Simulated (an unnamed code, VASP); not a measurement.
# Two plane-wave programs on CaF2

```
Ca F
1.0
     0.00000    2.66408    2.66408
     2.66408    0.00000    2.66408
     2.66408    2.66408    0.00000
Ca F
1 2
Direct
  0.00000 0.00000 0.00000
  0.25000 0.25000 0.25000
  0.75000 0.75000 0.75000
```

Alike in both runs: task single point; functional r2SCAN; k mesh 6 × 6 × 6; no spin polarisation.

|  | VASP | unnamed code |
| --- | --- | --- |
| version | VASP 6.6.1 | unnamed code |
| potentials or method | VASP PAW PBE potentials, release 64 (Ca_sv, F) | plane waves, PAW |
| plane-wave cutoff (eV) | 660 | 500 |
| occupations | gaussian, width 0.01 eV | fixed |
| valence electrons in the cell | 24 | 24 |

```tsv
	VASP	unnamed code	unnamed code less VASP
gap on the k mesh at the Fermi level (eV)	8.40	8.41	+0.010
pressure (GPa)	7.0	6.4	-0.66
```

VASP's potentials were made for PBE, not for r2SCAN.

How long it took:

- unnamed code: 1.7 s of wall time on 2 threads of an Intel Xeon Platinum 8259CL (Skylake/Cascade Lake), started by `dft run input.yaml --threads 2 --pin off --max-ram 3686MiB --backend cpu --events-out ev --progress --plain --runs-dir out`.

Each run was timed once on a host shared with other jobs, which can slow it. A run may also have computed things that aren't shown. The unnamed code was a development build.
